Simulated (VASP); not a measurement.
# BP (F-43m) in VASP: G0W0 quasiparticle levels with PBE

Aim: the G0W0 quasiparticle levels of BP with PBE.

Program: VASP 6.6.1. These are calculated values, not measurements. Logs are shortened: lines on timing, memory, paths and dates and some standing lists are left out, and cuts for length are marked.

### 1 The cell of the first run

The structure is cubic, space group F-43m (No. 216). The conventional cell has a = 4.537 Å, b = 4.537 Å, c = 4.537 Å, α = 90.00°, β = 90.00°, γ = 90.00°. Within 2.6 Å of B (site symmetry -43m) lie 4 P at 1.96 Å. Within 2.6 Å of P (site symmetry -43m) lie 4 B at 1.96 Å.

### 2 G0W0 quasiparticle levels, PBE

The input, POSCAR:

```
BP
1.0
    0.0000000000      2.2683156724      2.2683156724
    2.2683156724      0.0000000000      2.2683156724
    2.2683156724      2.2683156724      0.0000000000
B P
1 1
Direct
    0.0000000000      0.0000000000      0.0000000000
    0.2500000000      0.2500000000      0.2500000000
```

The input, INCAR.step1:

```
PREC = Accurate
ENCUT = 500
EDIFF = 1E-8
ISMEAR = 0
SIGMA = 0.01
LREAL = F
LASPH = T
NELM = 80
ALGO = Normal
LWAVE = T
LCHARG = F
GGA = PE
```

The input, INCAR.step2:

```
PREC = Accurate
ENCUT = 500
EDIFF = 1E-8
ISMEAR = 0
SIGMA = 0.01
LREAL = F
LASPH = T
NELM = 1
ALGO = Exact
LWAVE = T
LCHARG = F
GGA = PE
NBANDS = 35
LOPTICS = T
ISTART = 1
```

The input, INCAR.step3:

```
PREC = Accurate
ENCUT = 500
EDIFF = 1E-8
ISMEAR = 0
SIGMA = 0.01
LREAL = F
LASPH = T
ALGO = EVGW0
LWAVE = F
LCHARG = F
GGA = PE
NELMGW = 1
NBANDS = 35
ENCUTGW = 100.0
NOMEGA = 48
PRECFOCK = Fast
ISTART = 1
NBANDSGW = 12
```

The input, KPOINTS:

```
regular mesh
0
Gamma
  4 4 4
```

Potentials or basis: VASP PAW PBE potentials, release 64 (B_GW, P_GW).

The run is started by

```bash
cat potpaw_PBE.64/B_GW/POTCAR potpaw_PBE.64/P_GW/POTCAR > POTCAR
cp INCAR.step1 INCAR
mpirun -np 1 vasp_std > vasp.out
cp INCAR.step2 INCAR
mpirun -np 1 vasp_std > vasp.out
cp INCAR.step3 INCAR
mpirun -np 1 vasp_std > vasp.out
```

OUTCAR:

```text
PREC = Accurate
   ENCUT = 500
   EDIFF = 1E-8
   ISMEAR = 0
   LREAL = F
   LASPH = T
   GGA = PE
   NELMGW = 1
   ENCUTGW = 100.0
   PRECFOCK = Fast
   ISTART = 1

 ion  position               nearest neighbor table
   1  0.000  0.000  0.000-   2 1.96   2 1.96   2 1.96   2 1.96
   2  0.250  0.250  0.250-   1 1.96   1 1.96   1 1.96   1 1.96

  LATTYP: Found a face centered cubic cell.
 ALAT       =     4.5366313448

  Lattice vectors:

 A1 = (   0.0000000000,   2.2683156724,   2.2683156724)
 A2 = (   2.2683156724,   0.0000000000,   2.2683156724)
 A3 = (   2.2683156724,   2.2683156724,   0.0000000000)

Analysis of symmetry for initial positions (statically):
=====================================================================
 Subroutine PRICEL returns:
 Original cell was already a primitive cell.

 Routine SETGRP: Setting up the symmetry group for a
 face centered cubic supercell.

 Subroutine GETGRP returns: Found 24 space group operations
 (whereof 24 operations were pure point group operations)
 out of a pool of 48 trial point group operations.

The static configuration has the point symmetry T_d .

Analysis of symmetry for dynamics (positions and initial velocities):
=====================================================================
 Subroutine PRICEL returns:
 Original cell was already a primitive cell.

 Routine SETGRP: Setting up the symmetry group for a
 face centered cubic supercell.

 Subroutine GETGRP returns: Found 24 space group operations
 (whereof 24 operations were pure point group operations)
 out of a pool of 48 trial point group operations.

The dynamic configuration has the point symmetry T_d .

 Subroutine INISYM returns: Found 24 space group operations
 (whereof 24 operations are pure point group operations),
 and found     1 'primitive' translations

----------------------------------------------------------------------------------------

                                     Primitive cell

  volume of cell :      23.3421

  direct lattice vectors                    reciprocal lattice vectors
     0.000000000  2.268315672  2.268315672    -0.220427873  0.220427873  0.220427873
     2.268315672  0.000000000  2.268315672     0.220427873 -0.220427873  0.220427873
     2.268315672  2.268315672  0.000000000     0.220427873  0.220427873 -0.220427873

  length of vectors
     3.207882788  3.207882788  3.207882788     0.381792276  0.381792276  0.381792276

  position of ions in fractional coordinates (direct lattice)
     0.000000000  0.000000000  0.000000000
     0.250000000  0.250000000  0.250000000

  ion indices of the primitive-cell ions
   primitive index   ion index
                 1           1
                 2           2

----------------------------------------------------------------------------------------

 KPOINTS: regular mesh

Automatic generation of k-mesh.
 Grid dimensions read from file:
 generate k-points for:    4    4    4

 Generating k-lattice:

  Cartesian coordinates                     Fractional coordinates (reciprocal lattice)
    -0.055106968  0.055106968  0.055106968     0.250000000  0.000000000  0.000000000
     0.055106968 -0.055106968  0.055106968     0.000000000  0.250000000  0.000000000
     0.055106968  0.055106968 -0.055106968     0.000000000  0.000000000  0.250000000

  Length of vectors
     0.095448069  0.095448069  0.095448069

  Shift w.r.t. Gamma in fractional coordinates (k-lattice)
     0.000000000  0.000000000  0.000000000

 Subroutine IBZKPT returns following result:
 ===========================================

 Found      8 irreducible k-points:

 Following reciprocal coordinates:
            Coordinates               Weight
  0.000000  0.000000  0.000000      1.000000
  0.250000  0.000000  0.000000      8.000000
  0.500000  0.000000  0.000000      4.000000
  0.250000  0.250000  0.000000      6.000000
  0.500000  0.250000  0.000000     24.000000
 -0.250000  0.250000  0.000000     12.000000
  0.500000  0.500000  0.000000      3.000000
 -0.250000  0.500000  0.250000      6.000000
   k-points           NKPTS =      8   k-points in BZ     NKDIM =     64   number of bands    NBANDS=     35
   number of dos      NEDOS =    301   number of ions     NIONS =      2
   total plane-waves  NPLWV =  13824
   dimension x,y,z NGX =    24 NGY =   24 NGZ =   24
   dimension x,y,z NGXF=    48 NGYF=   48 NGZF=   48
   ions per type =               1   1
   NGX,Y,Z   is equivalent  to a cutoff of  12.44, 12.44, 12.44 a.u.
   NGXF,Y,Z  is equivalent  to a cutoff of  24.88, 24.88, 24.88 a.u.
 SYSTEM =  unknown system
   PREC   = accura    normal or accurate (medium, high low for compatibility)
   ISTART =      1    job   : 0-new  1-cont  2-samecut
   ICHARG =      0    charge: 1-file 2-atom 10-const
   ISPIN  =      1    spin polarized calculation?
   LNONCOLLINEAR =      F non collinear calculations
   LSORBIT =      F    spin-orbit coupling
   LASPH  =      T    aspherical Exc in radial PAW
   ENCUT  =  500.0 eV  36.75 Ry    6.06 a.u.   5.85  5.85  5.85*2*pi/ulx,y,z
   NELM   =     60;   NELMIN=  2; NELMDL=  0     # of ELM steps
   EDIFF  = 0.1E-07   stopping-criterion for ELM
   LREAL  =      F    real-space projection
   EDIFFG = 0.1E-06   stopping-criterion for IOM
   NSW    =      0    number of steps for IOM
   IBRION =     -1    ionic relax: 0-MD 1-quasi-New 2-CG
   NFREE  =      0    steps in history (QN), initial steepest desc. (CG)
   ISIF   =      0    stress and relaxation
   ISYM   =      3    0-nonsym 1-usesym 2-fastsym
   POTIM  = 0.5000    time-step for ionic-motion
   TEBEG  =    0.0;   TEEND  =   0.0 temperature during run
   PSTRESS=    0.0 pullay stress
   NELECT =       8.0000    total number of electrons
   NUPDOWN=      -1.0000    fix difference up-down
   EMIN   =  10.00;   EMAX   =-10.00  energy-range for DOS
   EFERMI =   0.00;   METHOD = LEGACY
   ISMEAR =     0;   SIGMA  =   0.01  broadening in eV -4-tet -1-fermi 0-gaus
   EFERMI_NEDOS =   21; number of points for ismear=-14 and -15
   IALGO  =     38    algorithm
   IMIX   =      4    mixing-type and parameters
     AMIX     =   0.40;   BMIX     =  1.00
     AMIX_MAG =   1.60;   BMIX_MAG =  1.00
  volume/ion in A,a.u.               =      11.67        78.76
  Fermi-wavevector in a.u.,A,eV,Ry     =   1.145666  2.164995 17.858333  1.312550
  Thomas-Fermi vector in A             =   2.282353
   LORBIT       =      0    0 simple, 1 ext, 2 COOP (PROOUT), +10 PAW based schemes
   GGA     = PE    functional components
   LHFCALC =     T    Hartree Fock is set to
   PRECFOCK=fast      Normal, Fast or Accurate (Low or Medium for compatibility)
   ENCUT4O =  -1.0   cutoff for four orbital integrals eV
   NKREDX  =     1    reduce k-point grid by
   NKREDY  =     1    reduce k-point grid by
   NKREDZ  =     1    reduce k-point grid by
   AEXX    =    1.0000 exact exchange contribution
   HFSCREEN=    0.0000 screening length (either q_TF or 0.3 A-1)
   HFSCREENC=   0.0000 screening length for correlation (either q_TF or 0.3 A-1)
   ENCUTFOCK=  -1.0 apply spherical cutoff to Coloumb kernel
   IVDW    =     0    specifies the selected vdW correction
   LEPSILON=     F    determine dielectric tensor
   LRPA    =     F    only Hartree local field effects (RPA)
   LRPAFORCE           =     F    calculate RPA forces
   ENCUTGW             = 100.0    cutoff for response function in eV
   ENCUTGWSOFT         =  80.0    soft cutoff for Coulomb kernel in GW response function in eV
   ENCUTLF             =  -1.0    cutoff for local field effects
   NELMGW              =     1    number of iterations in solving QP/BSE equation
   NELMHF              =     1    number of iterations in the inner HF iteration
   NKREDLFX            =     1    NKREDLFY  =   1   NKREDLFZ  =   1
 non-spin polarized calculation
 Gauss-broadening in eV      SIGMA  =   0.01
  energy-cutoff  :      500.00
  volume of cell :       23.34
 maximum number of plane-waves:       609
  NGX = 14; NGY = 14; NGZ = 14
   NGX = 11   NGY = 11   NGZ = 11
 maximum number of plane-waves:        59
 NGX is ok and might be reduce to    14

 QP shifts <psi_nk| G(iteration)W_0 |psi_nk>: iteration 1
 for sc-GW calculations column KS-energies equals QP-energies in previous step
 and V_xc(KS)=  KS-energies - (<T + V_ion + V_H > + <T+V_H+V_ion>^1  + <V_x>^1)

 k-point   1 :       0.0000    0.0000    0.0000
  band No.  KS-energies  QP-energies   sigma(KS)   V_xc(KS)     V^pw_x(r,r')   Z            occupation Imag(sigma)

      1      -8.2999      -8.8864     -12.8612     -12.0565     -20.4648       0.7289       2.0000       1.4690
      2       7.1822       7.0691     -13.4597     -13.3163     -15.2471       0.7889       2.0000       0.0609
      3       7.1822       7.0691     -13.4597     -13.3163     -15.2471       0.7889       2.0000       0.0609
      4       7.1822       7.0691     -13.4597     -13.3163     -15.2471       0.7889       2.0000       0.0609
      5      10.5714      11.2737     -11.1785     -12.0743      -6.9529       0.7839       0.0000      -0.0954
      6      10.5714      11.2737     -11.1785     -12.0743      -6.9529       0.7839       0.0000      -0.0954
      7      10.5714      11.2737     -11.1785     -12.0743      -6.9529       0.7839       0.0000      -0.0954
      8      14.5726      15.3432     -11.7440     -12.7551      -6.0777       0.7622       0.0000      -0.2032
      9      18.7027      18.8925      -9.1824      -9.4242      -3.3050       0.7851       0.0000      -0.3705
     10      19.1828      20.0718     -10.6075     -11.7601      -4.9434       0.7713       0.0000      -0.2936
     11      19.1828      20.0718     -10.6075     -11.7601      -4.9434       0.7713       0.0000      -0.2936
     12      22.8478      23.2934      -9.3555      -9.9237      -2.7878       0.7843       0.0000      -0.7853

 k-point   2 :       0.2500    0.0000    0.0000
  band No.  KS-energies  QP-energies   sigma(KS)   V_xc(KS)     V^pw_x(r,r')   Z            occupation Imag(sigma)
[... 97 lines left out ...]
      1      -3.1620      -3.5456     -13.3997     -12.8685     -19.1094       0.7221       2.0000       0.6276
      2      -0.8848      -1.4089     -13.4141     -12.6929     -18.3844       0.7267       2.0000       0.3988
      3       1.4892       1.0332     -12.3278     -11.7267     -15.5621       0.7587       2.0000       0.1667
      4       1.6957       1.2646     -12.3726     -11.8031     -15.5772       0.7570       2.0000       0.1627
      5      12.5005      13.1234     -10.5847     -11.3800      -5.8672       0.7832       0.0000      -0.1241
      6      13.9285      14.4720     -10.4504     -11.1427      -5.5931       0.7851       0.0000      -0.1487
      7      14.4197      15.2750     -11.1174     -12.2310      -5.6799       0.7680       0.0000      -0.1907
      8      14.6191      15.3663     -11.1566     -12.1337      -5.5683       0.7646       0.0000      -0.2111
      9      19.9564      20.9052     -11.2997     -12.5572      -4.5737       0.7544       0.0000      -0.5041
     10      23.2883      24.2474     -10.9164     -12.1877      -3.9253       0.7544       0.0000      -0.7250
     11      23.5353      24.5013     -11.5546     -12.8339      -4.5806       0.7551       0.0000      -0.7637
     12      27.8254      28.5800     -10.7695     -11.7740      -3.7048       0.7513       0.0000      -1.0710
```

It took 15 s on 1 thread of Intel Xeon 6975P-C (Granite Rapids), shared host; peak memory 0.2 GiB.

What came out:

| Property | Result |
| --- | --- |
| Quasiparticle gap | 1.83 eV |
| Least direct quasiparticle gap | 4.20 eV |
| Band gap of the starting levels on the mesh | 1.31 eV |
| Least direct gap of the starting levels on the mesh | 3.39 eV |

Caveat: the k points lie up to 0.60 Å⁻¹ apart; bands, screening cutoff and mesh are small and nothing is extrapolated, so the quasiparticle values aren't converged.
